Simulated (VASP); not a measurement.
# Hg (R-3m) in VASP: further runs

The runs below take Hg through single point, with r2SCAN.

Everything below comes from runs of VASP 6.6.1. Logs are shortened: lines on timing, memory, paths and dates and some standing lists are left out, and cuts for length are marked.

### Step 1. The cell of the first run

Symmetry: R-3m, No. 166, trigonal system. Conventional cell: a = 3.892 Å, b = 3.892 Å, c = 6.108 Å, α = 90.00°, β = 90.00°, γ = 120.00°. Within 4.0 Å of Hg (site symmetry -3m) lie 12 Hg at 3.03 to 3.89 Å.

### Step 2. Single point, r2SCAN

The input, POSCAR:

```
Hg
1.0
    1.9458762201      1.1234521595      2.0358534832
   -1.9458762201      1.1234521595      2.0358534832
    0.0000000000     -2.2469043189      2.0358534831
Hg
1
Direct
    0.0000000000      0.0000000000      0.0000000000
```

The input, INCAR.step1:

```
PREC = Accurate ; ENCUT = 520
ISMEAR = -1 ; SIGMA = 0.05
LREAL = F ; LASPH = T
NELM = 80 ; NBANDS = 12
GGA = PE ; ALGO = Normal
EDIFF = 1E-4 ; LWAVE = T
LCHARG = F
```

The input, INCAR.step2:

```
PREC = Accurate ; ENCUT = 520
EDIFF = 1E-7 ; ISMEAR = -1
SIGMA = 0.05 ; LREAL = F
LASPH = T ; NELM = 80
ALGO = Normal ; ISIF = 2
LWAVE = F ; LCHARG = T
METAGGA = R2SCAN ; LMIXTAU = T
LELF = T ; LVHAR = T
NBANDS = 12 ; ISTART = 1
```

The input, KPOINTS:

```
regular mesh
0
Gamma
  18 18 18
```

Potentials or basis: VASP PAW PBE potentials, release 64 (Hg).

On the command line:

```
$ cat potpaw_PBE.64/Hg/POTCAR > POTCAR
$ cp INCAR.step1 INCAR
$ mpirun -np 1 vasp_std > vasp.out
$ cp INCAR.step2 INCAR
$ mpirun -np 1 vasp_std > vasp.out
```

OUTCAR:

```text
PREC = Accurate
   ENCUT = 520
   EDIFF = 1E-7
   ISMEAR = -1
   LREAL = F
   LASPH = T
   NELM = 80
   ISIF = 2
   METAGGA = R2SCAN
   ISTART = 1

 ion  position               nearest neighbor table
   1  0.000  0.000  0.000-

  LATTYP: Found a trigonal (rhomboedric) cell.
 ALAT       =     3.0320419561
 COS(alpha) =     0.1762602873

  Lattice vectors:

 A1 = (   1.9458762201,   1.1234521595,   2.0358534832)
 A2 = (  -1.9458762201,   1.1234521595,   2.0358534832)
 A3 = (   0.0000000000,  -2.2469043189,   2.0358534831)

Analysis of symmetry for initial positions (statically):
=====================================================================
 Subroutine PRICEL returns:
 Original cell was already a primitive cell.

 Routine SETGRP: Setting up the symmetry group for a
 trigonal (rhombohedral) supercell.

 Subroutine GETGRP returns: Found 12 space group operations
 (whereof 12 operations were pure point group operations)
 out of a pool of 12 trial point group operations.

The static configuration has the point symmetry D_3d.

Analysis of symmetry for dynamics (positions and initial velocities):
=====================================================================
 Subroutine PRICEL returns:
 Original cell was already a primitive cell.

 Routine SETGRP: Setting up the symmetry group for a
 trigonal (rhombohedral) supercell.

 Subroutine GETGRP returns: Found 12 space group operations
 (whereof 12 operations were pure point group operations)
 out of a pool of 12 trial point group operations.

The dynamic configuration has the point symmetry D_3d.

 Subroutine INISYM returns: Found 12 space group operations
 (whereof 12 operations are pure point group operations),
 and found     1 'primitive' translations

----------------------------------------------------------------------------------------

                                     Primitive cell

  volume of cell :      26.7035

  direct lattice vectors                    reciprocal lattice vectors
     1.945876220  1.123452159  2.035853483     0.256953651  0.148352260  0.163731494
    -1.945876220  1.123452159  2.035853483    -0.256953651  0.148352260  0.163731494
     0.000000000 -2.246904319  2.035853483     0.000000000 -0.296704520  0.163731494

  length of vectors
     3.032041956  3.032041956  3.032041956     0.338882833  0.338882833  0.338882833

  position of ions in fractional coordinates (direct lattice)
     0.000000000  0.000000000  0.000000000

  ion indices of the primitive-cell ions
   primitive index   ion index
                 1           1

----------------------------------------------------------------------------------------

 KPOINTS: regular mesh

Automatic generation of k-mesh.
 Grid dimensions read from file:
 generate k-points for:   18   18   18

 Generating k-lattice:

  Cartesian coordinates                     Fractional coordinates (reciprocal lattice)
     0.014275203  0.008241792  0.009096194     0.055555556  0.000000000 -0.000000000
    -0.014275203  0.008241792  0.009096194     0.000000000  0.055555556 -0.000000000
     0.000000000 -0.016483584  0.009096194     0.000000000  0.000000000  0.055555556

  Length of vectors
     0.018826824  0.018826824  0.018826824

  Shift w.r.t. Gamma in fractional coordinates (k-lattice)
     0.000000000  0.000000000  0.000000000

 Subroutine IBZKPT returns following result:
 ===========================================

 Found    580 irreducible k-points:

 Following reciprocal coordinates:
            Coordinates               Weight
  0.000000  0.000000  0.000000      1.000000
  0.055556 -0.000000 -0.000000      6.000000
  0.111111 -0.000000 -0.000000      6.000000
  0.166667  0.000000 -0.000000      6.000000
  0.222222  0.000000 -0.000000      6.000000
  0.277778  0.000000 -0.000000      6.000000
[... 16 lines left out ...]
 -0.277778  0.055556  0.000000     12.000000
 -0.222222  0.055556  0.000000     12.000000
 [... further k-points ...]
   k-points           NKPTS =    580   k-points in BZ     NKDIM =    580   number of bands    NBANDS=     12
   number of dos      NEDOS =    301   number of ions     NIONS =      1
   total plane-waves  NPLWV =  13824
   dimension x,y,z NGX =    24 NGY =   24 NGZ =   24
   dimension x,y,z NGXF=    48 NGYF=   48 NGZF=   48
   ions per type =               1
   NGX,Y,Z   is equivalent  to a cutoff of  13.16, 13.16, 13.16 a.u.
   NGXF,Y,Z  is equivalent  to a cutoff of  26.32, 26.32, 26.32 a.u.
 SYSTEM =  unknown system
   PREC   = accura    normal or accurate (medium, high low for compatibility)
   ISTART =      1    job   : 0-new  1-cont  2-samecut
   ICHARG =      0    charge: 1-file 2-atom 10-const
   ISPIN  =      1    spin polarized calculation?
   LNONCOLLINEAR =      F non collinear calculations
   LSORBIT =      F    spin-orbit coupling
   LASPH  =      T    aspherical Exc in radial PAW
   ENCUT  =  520.0 eV  38.22 Ry    6.18 a.u.   5.64  5.64  5.64*2*pi/ulx,y,z
   NELM   =     80;   NELMIN=  2; NELMDL=  0     # of ELM steps
   EDIFF  = 0.1E-06   stopping-criterion for ELM
   LREAL  =      F    real-space projection
   EDIFFG = 0.1E-05   stopping-criterion for IOM
   NSW    =      0    number of steps for IOM
   IBRION =     -1    ionic relax: 0-MD 1-quasi-New 2-CG
   NFREE  =      0    steps in history (QN), initial steepest desc. (CG)
   ISIF   =      2    stress and relaxation
   ISYM   =      2    0-nonsym 1-usesym 2-fastsym
   POTIM  = 0.5000    time-step for ionic-motion
   TEBEG  =    0.0;   TEEND  =   0.0 temperature during run
   PSTRESS=    0.0 pullay stress
   NELECT =      12.0000    total number of electrons
   NUPDOWN=      -1.0000    fix difference up-down
   EMIN   =  10.00;   EMAX   =-10.00  energy-range for DOS
   EFERMI =   0.00;   METHOD = LEGACY
   ISMEAR =    -1;   SIGMA  =   0.05  broadening in eV -4-tet -1-fermi 0-gaus
   EFERMI_NEDOS =   21; number of points for ismear=-14 and -15
   IALGO  =     38    algorithm
   IMIX   =      4    mixing-type and parameters
     AMIX     =   0.40;   BMIX     =  1.00
     AMIX_MAG =   1.60;   BMIX_MAG =  1.00
  volume/ion in A,a.u.               =      26.70       180.20
  Fermi-wavevector in a.u.,A,eV,Ry     =   1.253948  2.369617 21.393591  1.572385
  Thomas-Fermi vector in A             =   2.387776
   LORBIT       =      0    0 simple, 1 ext, 2 COOP (PROOUT), +10 PAW based schemes
   METAGGA = R2SCAN    functional components
   LHFCALC =     F    Hartree Fock is set to
   AEXX    =    0.0000 exact exchange contribution
   IVDW    =     0    specifies the selected vdW correction
   LEPSILON=     F    determine dielectric tensor
   LRPA    =     F    only Hartree local field effects (RPA)
 non-spin polarized calculation
  energy-cutoff  :      520.00
  volume of cell :       26.70
 maximum number of plane-waves:       751
   NGX = 11   NGY = 11   NGZ = 11

 number of electron      11.9999996 magnetization

 Free energy of the ion-electron system (eV)
  ---------------------------------------------------
  ext. energy  EPLUGINS =         0.00000000
  ---------------------------------------------------
  free energy    TOTEN  =       -49.35183547 eV

  energy without entropy =      -49.34980094  energy(sigma->0) =      -49.35081821

 E-fermi :   1.8792     XC(G=0): -10.7186

 val. band max:        1.8701139170   @ k =   0.5000   0.4444   0.3333
 cond. band min:       1.8970270271   @ k =  -0.3889   0.3889   0.3333
 fundamental gap:      0.0269131100
 Fermi energy:         1.8791855082

 k-point     1 :       0.0000    0.0000    0.0000
  band No.  band energies     occupation
      1      -6.7786      2.00000
      2      -6.3535      2.00000
      3      -6.3535      2.00000
      4      -4.5381      2.00000
      5      -4.5381      2.00000
      6      -4.4934      2.00000
      7      12.7383      0.00000
      8      12.7383      0.00000
      9      12.9595      0.00000
     10      16.6386      0.00000
     11      18.3558      0.00000
     12      18.3558      0.00000

 k-point     2 :       0.0556   -0.0000   -0.0000
  band No.  band energies     occupation
      1      -6.7193      2.00000
      2      -6.3492      2.00000
      3      -6.3199      2.00000
      4      -4.5552      2.00000
      5      -4.5429      2.00000
      6      -4.5015      2.00000
      7      12.0464      0.00000
      8      12.8068      0.00000
      9      12.9769      0.00000
     10      16.9859      0.00000
     11      18.3477      0.00000
     12      18.8396      0.00000

 k-point     3 :       0.1111   -0.0000   -0.0000
  band No.  band energies     occupation
      1      -6.5806      2.00000
      2      -6.3372      2.00000
      3      -6.1827      2.00000
      4      -4.6037      2.00000
      5      -4.5677      2.00000
      6      -4.5121      2.00000
      7      10.5577      0.00000
      8      13.0041      0.00000
      9      13.1425      0.00000
     10      17.3582      0.00000
     11      18.3274      0.00000
     12      20.2509      0.00000
[... 286 lines left out ...]
 k-point    23 :      -0.2778    0.0556    0.0000
  band No.  band energies     occupation
      1      -6.2917      2.00000
      2      -6.2498      2.00000
      3      -4.8776      2.00000
      4      -4.7816      2.00000
      5      -4.5512      2.00000
      6      -4.3809      2.00000
      7       5.3932      0.00000
      8      12.5787      0.00000
      9      14.3634      0.00000
     10      18.2588      0.00000
     11      19.8739      0.00000
     12      21.1768      0.00000

 k-point    24 :      -0.2222    0.0556    0.0000
  band No.  band energies     occupation
      1      -6.3379      2.00000
      2      -6.2704      2.00000
      3      -5.2943      2.00000
      4      -4.7502      2.00000
      5      -4.6199      2.00000
      6      -4.5199      2.00000
      7       7.0162      0.00000
      8      12.3163      0.00000
      9      13.9938      0.00000
     10      18.0357      0.00000
     11      19.5557      0.00000
     12      21.9247      0.00000

 [... further k-points ...]

------------------------ aborting loop because EDIFF is reached ----------------------------------------

  FORCE on cell =-STRESS in cart. coord.  units (eV):
  Direction    XX          YY          ZZ          XY          YZ          ZX
  --------------------------------------------------------------------------------------
  -------------------------------------------------------------------------------------
  Total        0.0596805      0.0596805      0.0799449     -0.0000000      0.0000000      0.0000000
  in kB        3.5807632      3.5807632      4.7966021     -0.0000000      0.0000000      0.0000000
  external PRESSURE =       3.9860428 kB  Pullay stress =       0.0000000 kB

 VOLUME and BASIS-vectors are now :
 -----------------------------------------------------------------------------
  energy-cutoff  :      520.00
  volume of cell :       26.70
      direct lattice vectors                 reciprocal lattice vectors
     1.945876220  1.123452159  2.035853483     0.256953651  0.148352260  0.163731494
    -1.945876220  1.123452159  2.035853483    -0.256953651  0.148352260  0.163731494
     0.000000000 -2.246904319  2.035853483     0.000000000 -0.296704520  0.163731494

 POSITION                                       TOTAL-FORCE (eV/Angst)
 -----------------------------------------------------------------------------------
      0.00000      0.00000      0.00000         0.000000     -0.000000      0.000000
 -----------------------------------------------------------------------------------
    total drift:                                0.000000      0.000000      0.000000

  FREE ENERGIE OF THE ION-ELECTRON SYSTEM (eV)
  ---------------------------------------------------
  free  energy   TOTEN  =       -49.3518354748 eV

  energy  without entropy=      -49.3498009397  energy(sigma->0) =      -49.35081821
```

Run time: 4.6 min. Hardware: 1 thread of Intel Xeon Platinum 8259CL at 2.50GHz (Skylake/Cascade Lake), shared host; peak memory 0.3 GiB.

Results:

* Free energy: -49.3518 eV
* Pressure: 0.4 GPa
* Band gap on the k mesh: zero (bands 6 and 7 overlap by 3.88 eV)

Levels at points of the mesh, in eV from the Fermi level:
```
           k point  band 2  band 3  band 4  band 5  band 6  band 7  band 8  band 9  band 10  band 11
(0.00, 0.00, 0.00)   -8.23   -8.23   -6.42   -6.42   -6.37   10.86   10.86   11.08    14.76    16.48
(0.50, 0.00, 0.00)   -8.12   -6.89   -6.67   -6.38   -2.87   -1.62   12.79   12.84    17.24    17.88
(0.50, 0.50, 0.00)   -8.05   -6.73   -6.71   -5.75    0.44    0.61    3.11    8.35    13.33    18.25
(0.50, 0.50, 0.50)   -7.69   -7.69   -5.75   -5.75    2.04    3.21    6.75    6.75    10.00    11.65
```

Caveat: the PAW data sets were made with another functional, which shifts forces and pressure a little; spin-orbit coupling is left out, which moves the levels of the heavy elements.

### Step 3. Single point, r2SCAN

The input, POSCAR:

```
Hg
1.0
    1.9458762201      1.1234521594      2.0358534832
   -1.9458762201      1.1234521594      2.0358534832
    0.0000000000     -2.2469043190      2.0358534831
Hg
1
Direct
    0.0000000000      0.0000000000      0.0000000000
```

The input, INCAR.step1:

```
PREC     = Accurate       # precision mode
ENCUT    = 520            # plane-wave cutoff, eV
ISMEAR   = -1             # smearing method
SIGMA    = 0.05           # smearing width, eV
LREAL    = False          # projectors in reciprocal space
LASPH    = True           # aspherical terms in the spheres
NELM     = 80             # most SCF steps
NBANDS   = 12             # bands
GGA      = PE             # functional
ALGO     = Normal         # electronic algorithm
EDIFF    = 1E-4           # SCF threshold, eV
LWAVE    = True           # write WAVECAR
LCHARG   = False          # write CHGCAR
```

The input, INCAR.step2:

```
PREC     = Accurate       # precision mode
ENCUT    = 520            # plane-wave cutoff, eV
EDIFF    = 1E-7           # SCF threshold, eV
ISMEAR   = -1             # smearing method
SIGMA    = 0.05           # smearing width, eV
LREAL    = False          # projectors in reciprocal space
LASPH    = True           # aspherical terms in the spheres
NELM     = 80             # most SCF steps
ALGO     = Normal         # electronic algorithm
ISIF     = 2              # what is computed and relaxed
LWAVE    = False          # write WAVECAR
LCHARG   = True           # write CHGCAR
METAGGA  = R2SCAN         # meta-GGA
LMIXTAU  = True         
LELF     = True           # ELF
LVHAR    = True         
NBANDS   = 12             # bands
ISTART   = 1
```

KPOINTS is that of step 2.

Potentials or basis: VASP PAW PBE potentials, release 64 (Hg).

On the command line:

```
$ cat potpaw_PBE.64/Hg/POTCAR > POTCAR
$ cp INCAR.step1 INCAR
$ mpirun -np 1 vasp_std > vasp.out
$ cp INCAR.step2 INCAR
$ mpirun -np 1 vasp_std > vasp.out
```

OUTCAR:

```text
PREC = Accurate
   ENCUT = 520
   EDIFF = 1E-7
   ISMEAR = -1
   LREAL = False
   LASPH = True
   NELM = 80
   ISIF = 2
   METAGGA = R2SCAN
   ISTART = 1

 ion  position               nearest neighbor table
   1  0.000  0.000  0.000-

  LATTYP: Found a trigonal (rhomboedric) cell.
 ALAT       =     3.0320419561
 COS(alpha) =     0.1762602872

  Lattice vectors:

 A1 = (   1.9458762201,   1.1234521594,   2.0358534832)
 A2 = (  -1.9458762201,   1.1234521594,   2.0358534832)
[... 537 lines left out ...]
     11      19.5557      0.00000
     12      21.9247      0.00000

 [... further k-points ...]

------------------------ aborting loop because EDIFF is reached ----------------------------------------

  FORCE on cell =-STRESS in cart. coord.  units (eV):
  Direction    XX          YY          ZZ          XY          YZ          ZX
  --------------------------------------------------------------------------------------
  -------------------------------------------------------------------------------------
  Total        0.0596805      0.0596805      0.0799449      0.0000000     -0.0000000      0.0000000
  in kB        3.5807622      3.5807622      4.7966011      0.0000000     -0.0000000      0.0000000
  external PRESSURE =       3.9860419 kB  Pullay stress =       0.0000000 kB

 VOLUME and BASIS-vectors are now :
 -----------------------------------------------------------------------------
  energy-cutoff  :      520.00
  volume of cell :       26.70
      direct lattice vectors                 reciprocal lattice vectors
     1.945876220  1.123452159  2.035853483     0.256953651  0.148352260  0.163731494
    -1.945876220  1.123452159  2.035853483    -0.256953651  0.148352260  0.163731494
     0.000000000 -2.246904319  2.035853483     0.000000000 -0.296704520  0.163731494

 POSITION                                       TOTAL-FORCE (eV/Angst)
 -----------------------------------------------------------------------------------
      0.00000      0.00000      0.00000         0.000000     -0.000000     -0.000000
 -----------------------------------------------------------------------------------
    total drift:                                0.000000     -0.000000      0.000000

  FREE ENERGIE OF THE ION-ELECTRON SYSTEM (eV)
  ---------------------------------------------------
  free  energy   TOTEN  =       -49.3518354746 eV

  energy  without entropy=      -49.3498009395  energy(sigma->0) =      -49.35081821
```

OUTCAR.step1:

```text
PREC = Accurate
   ENCUT = 520
   ISMEAR = -1
   LREAL = False
   LASPH = True
   NELM = 80
[... 575 lines left out ...]
 POSITION                                       TOTAL-FORCE (eV/Angst)
 -----------------------------------------------------------------------------------
      0.00000      0.00000      0.00000         0.000000      0.000000     -0.000000
 -----------------------------------------------------------------------------------
    total drift:                                0.000000     -0.000000      0.000000

  FREE ENERGIE OF THE ION-ELECTRON SYSTEM (eV)
  ---------------------------------------------------
  free  energy   TOTEN  =        -0.1503649141 eV

  energy  without entropy=       -0.1481586635  energy(sigma->0) =       -0.14926179
```

Wall time 5.3 min (1 thread of Intel Xeon Platinum 8259CL at 2.50GHz (Skylake/Cascade Lake), shared host); peak memory 0.29 GiB.

What came out:

```yaml
Free_energy: -49.3518 eV
Pressure: 0.4 GPa
Band_gap_on_the_k_mesh: zero (bands 6 and 7 overlap by 3.88 eV)
```

Levels at points of the mesh, in eV from the Fermi level:
```
           k point  band 4  band 5  band 6  band 7  band 8  band 9
(0.00, 0.00, 0.00)   -6.42   -6.42   -6.37   10.86   10.86   11.08
(0.50, 0.00, 0.00)   -6.67   -6.38   -2.87   -1.62   12.79   12.84
(0.50, 0.50, 0.00)   -6.71   -5.75    0.44    0.61    3.11    8.35
(0.50, 0.50, 0.50)   -5.75   -5.75    2.04    3.21    6.75    6.75
```

Caveat: the PAW data sets were made with another functional, which shifts forces and pressure a little; spin-orbit coupling is left out, which moves the levels of the heavy elements.

The gap in the log of VASP goes by the Fermi energy; the results here count the filled bands.